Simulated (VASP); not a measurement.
Here is a VASP 6.6.1 calculation.

The input INCAR:

```
SYSTEM = CoSn2
ALGO = Fast
EDIFF = 1E-6
EDIFFG = -0.01
ENCUT = 600
GGA = PS
IBRION = 2
ISIF = 3
ISMEAR = 0
LASPH = .True.
LCHARG = .False.
LREAL = .False.
LWAVE = .False.
NELM = 80
NSW = 80
PREC = Accurate
SIGMA = 0.1
```

File KPOINTS:

```
k-points
0
Gamma
  8 8 8
  0 0 0
```

POSCAR

```
CoSn2
1.0
   -3.1825000000      3.1825000000      2.7285000000
    3.1825000000     -3.1825000000      2.7285000000
    3.1825000000      3.1825000000     -2.7285000000
Co Sn
2 4
Direct
    0.2500000000      0.2500000000      0.0000000000
    0.7500000000      0.7500000000      0.0000000000
    0.6580000000      0.1580000000      0.8160000000
    0.1580000000      0.3420000000      0.5000000000
    0.3420000000      0.8420000000      0.1840000000
    0.8420000000      0.6580000000      0.5000000000
```

Potentials or basis: VASP PAW PBE potentials, release 64 (Co, Sn_d).

Command:

```bash
$ cat potpaw_PBE.64/Co/POTCAR potpaw_PBE.64/Sn_d/POTCAR > POTCAR
$ mpirun -np 1 vasp_std > vasp.out
```

(1) What does it give for the relaxed cell?

(2) Estimate the space group after relaxing (to 0.1 Å).

## Answers

(1) a = 5.197 Å, b = 5.197 Å, c = 5.197 Å, α = 105.66°, β = 105.66°, γ = 117.41°.

(2) I4/mcm (No. 140).

Caveat: the run has no spin polarisation.

The PBEsol cell relaxation behind this (6 atoms in its input) took 34 min of wall time on one MPI rank of Intel Xeon 6975P-C (Granite Rapids). The host was shared with other jobs, which can slow a run.
